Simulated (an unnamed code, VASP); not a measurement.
One calculation of Si3Ge, two programs

The input POSCAR:

```
Si3Ge
1.0
    3.7679544322      0.0000000000      0.0000000000
    0.0000000000      3.8880966177      0.0000000000
    0.0000000000      0.0000000000      5.4836775972
Si Ge
3 1
Direct
    0.5000000000      0.0000000000      0.7568927688
    0.5000000000      0.5000000000     -0.0020251618
    0.0000000000      0.5000000000      0.2473100897
    0.0000000000      0.0000000000      0.4978223033
```

File INCAR.step1:

```
  ALGO = Normal
  EDIFF = 1E-5
  ENCUT = 520
  GGA = PE
  ISIF = 2
  ISMEAR = -1
  KPAR = 2
  LASPH = T
  LCHARG = F
  LREAL = F
  LWAVE = T
  NBANDS = 21
  NELM = 100
  PREC = Accurate
  SIGMA = 0.02
```

File INCAR.step2:

```
  ALGO = Normal
  EDIFF = 1E-6
  ENCUT = 520
  GGA = PE
  HFSCREEN = 0.2079
  ISIF = 2
  ISMEAR = -1
  ISTART = 1
  KPAR = 2
  LASPH = T
  LCHARG = F
  LHFCALC = T
  LREAL = F
  LWAVE = F
  NBANDS = 21
  NELM = 100
  PREC = Accurate
  PRECFOCK = Normal
  SIGMA = 0.02
```

The input KPOINTS:

```
k-points
0
Gamma
  4 4 4
```

Input for the unnamed code:

```yaml
crystal:
  lattice:
    - [3.7679544322, 0.0, 0.0]
    - [0.0, 3.8880966177, 0.0]
    - [0.0, 0.0, 5.4836775972]
  atoms:
    - { symbol: Si, position: [0.5, 0.0, 0.7568927688] }
    - { symbol: Si, position: [0.5, 0.5, -0.0020251618] }
    - { symbol: Si, position: [0.0, 0.5, 0.2473100897] }
    - { symbol: Ge, position: [0.0, 0.0, 0.4978223033] }
kpoints:
  mp_grid: { grid: [4, 4, 4] }
  band_path:
    path:
      - [0.0, 0.0, 0.0]
      - [0.0, 0.5, 0.0]
      - [0.5, 0.5, 0.0]
      - [0.0, 0.0, 0.5]
      - [0.0, 0.5, 0.5]
      - [0.5, 0.5, 0.5]
    npoints: 1
hamiltonian:
  xc: hse06
scf:
  occupations: { method: fermi_dirac, width: 0.02 }
  n_extra_bands: 5
output:
  forces: true
  stress: true
  eigenvalues: true
```

Change from the starting cell: uniaxial_x strain -3.1%.

Alike in both runs: task single point; functional HSE06; k mesh 4 × 4 × 4; occupations fermi-dirac, width 0.02 eV; no spin polarisation.

|  | VASP | unnamed code |
| --- | --- | --- |
| version | VASP 6.6.1 | unnamed code |
| potentials or method | VASP PAW PBE potentials, release 64 (Si, Ge_d) | plane waves, PAW |
| plane-wave cutoff (eV) | 520 | 420 |
| valence electrons in the cell | 26 | 26 |

VASP gave:

* pressure (GPa): 3.0
* traceless stress, the component that is largest in VASP (GPa): 3.65
* rms of the force components (eV/Å): 0.021

Q: Estimate the unnamed code's values.

A: Pressure (GPa): 3.3; traceless stress, the component that is largest in VASP (GPa): 3.64; rms of the force components (eV/Å): 0.017.

Atom by atom the forces differ by 0.004 eV/Å (rms over components). The unnamed code's warnings: stress exchange threshold loose, stress scf threshold loose.

Time and hardware:

- unnamed code: 68 s of wall time on 4 threads of an Arm Neoverse N1, started by `dft run input.yaml --threads 4 --pin off --max-ram 3686MiB --backend cpu --events-out ev --progress --plain --runs-dir out`.

Each run was timed once on a shared host, so it is rough. A time includes anything else that the run computed. The unnamed code was a development build. These times show the scale of the cost.
